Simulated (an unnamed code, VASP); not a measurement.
# Tl in VASP and in the unnamed code

```xyz
1
Lattice="0.0000 2.2676 2.2676 2.2676 0.0000 2.2676 2.2676 2.2676 0.0000" Properties=species:S:1:pos:R:3 pbc="T T T"
Tl    0.0000    0.0000    0.0000
```

Alike in both runs: task relaxation of cell and atoms; functional PBEsol; k mesh 8 × 8 × 8; occupations gaussian, width 0.1 eV; no spin polarisation.

|  | VASP | unnamed code |
| --- | --- | --- |
| version | VASP 6.6.1 | unnamed code |
| potentials or method | VASP PAW PBE potentials, release 64 (Tl_d), cutoff 600 eV | scalar-relativistic, plane waves, PAW |
| valence electrons in the cell | 13 | 13 |

The unnamed code gave:

| Property | Result |
| --- | --- |
| gap on the k mesh at the Fermi level, each at its own relaxed structure (eV) | none |
| relaxed volume (Å³/atom) | 28.52 |
| relaxed cell length with the largest relative difference (Å) | 3.430 |

Task: Estimate VASP's values.

Result: gap on the k mesh at the Fermi level, each at its own relaxed structure (eV): none; relaxed volume (Å³/atom): 28.34; relaxed cell length with the largest relative difference (Å): 3.422.

VASP's potentials were made for PBE, not for PBEsol. A gap of «none» marks a metal or a gap that the smearing closes.

Spin-orbit coupling is off throughout. Noted on VASP's run: the volume moved by over 15 %.

Time and hardware:

|  | VASP | unnamed code |
| --- | --- | --- |
| wall time | not given | 3.3 s |
| run on | 1 core | 1 thread |
| processor | Intel Xeon 6975P-C (Granite Rapids) | Arm Neoverse V1 |
| launch command | `mpirun -np 1 vasp_std > vasp.out` | `dft run input.yaml --threads 1 --pin off --max-ram 2560MiB --backend cpu --events-out ev --progress --plain --runs-dir out` |

Each time is that of a single run on a host shared with other jobs, which can slow it. The unnamed code's time covers its whole relaxation, of 5 steps. The unnamed code was a development build. These times show the scale of the cost.
